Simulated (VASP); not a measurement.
Wanted: the native input for a VASP 6.6.1 run.

```
Task                   : relaxation of cell and atoms
Functional             : PBEsol
Potentials or basis    : VASP PAW PBE potentials, release 64 (Rh_pv)
Cutoff                 : 500 eV
k mesh                 : 12 × 12 × 7
Occupations            : fermi-dirac, width 0.1 eV
Spin                   : no spin polarisation
Dipole correction      : no
Further INCAR settings : ALGO = Normal; EDIFF = 1e-07; IBRION = 2; EDIFFG = -0.01; NSW = 80; ISIF = 3
```

The structure of Rh lies in POSCAR:

```
Rh
1.0
    2.7309790400      0.0000000000      0.0000000000
   -1.3654895200      2.3650972300      0.0000000000
    0.0000000000      0.0000000000      4.4284890000
Rh
2
Direct
    0.6666666700      0.3333333300      0.7500000000
    0.3333333300      0.6666666700      0.2500000000
```

This isn't the form of Rh at room conditions, which is fcc.

These files were run (other wordings do the same):

INCAR

```
SYSTEM = Rh
ALGO     = Normal         ! electronic algorithm
EDIFF    = 1E-7           ! SCF threshold, eV
EDIFFG   = -0.01          ! ionic threshold
ENCUT    = 500            ! plane-wave cutoff, eV
GGA      = PS             ! functional
GGA_COMPAT= .FALSE.      
IBRION   = 2              ! ionic algorithm
ISIF     = 3              ! what is computed and relaxed
ISMEAR   = -1             ! smearing method
LASPH    = .TRUE.         ! aspherical terms in the spheres
LCHARG   = .FALSE.        ! write CHGCAR
LREAL    = .FALSE.        ! projectors in reciprocal space
LWAVE    = .FALSE.        ! write WAVECAR
NELM     = 120            ! most SCF steps
NELMIN   = 4            
NSW      = 80             ! ionic steps
PREC     = Accurate       ! precision mode
SIGMA    = 0.1            ! smearing width, eV
```

KPOINTS

```
k-points
0
G
  12 12 7
  0 0 0
```

Potentials or basis: VASP PAW PBE potentials, release 64 (Rh_pv).

Command:

```bash
$ cat potpaw_PBE.64/Rh_pv/POTCAR > POTCAR
$ mpirun -np 1 vasp_std > vasp.out
```

Results of the run:

- Relaxed volume: 13.57 Å³/atom
- Relaxed cell: a = 2.687 Å, b = 2.687 Å, c = 4.340 Å, α = 90.00°, β = 90.00°, γ = 120.00°
- Space group after relaxing (to 0.1 Å): P6_3/mmc (No. 194)
- Energy gained by relaxing: 32.2 meV/atom
- Ionic steps: 9
- Pressure after relaxing: 0.0 GPa
- Band gap on the k mesh: zero (bands 15 and 16 overlap by 2.50 eV)

Caveat: the PAW data sets were made with another functional, which shifts forces and pressure a little.

It took 2.1 min on 1 thread of Intel Xeon 8481C, on a shared host, peak memory 0.16 GiB.
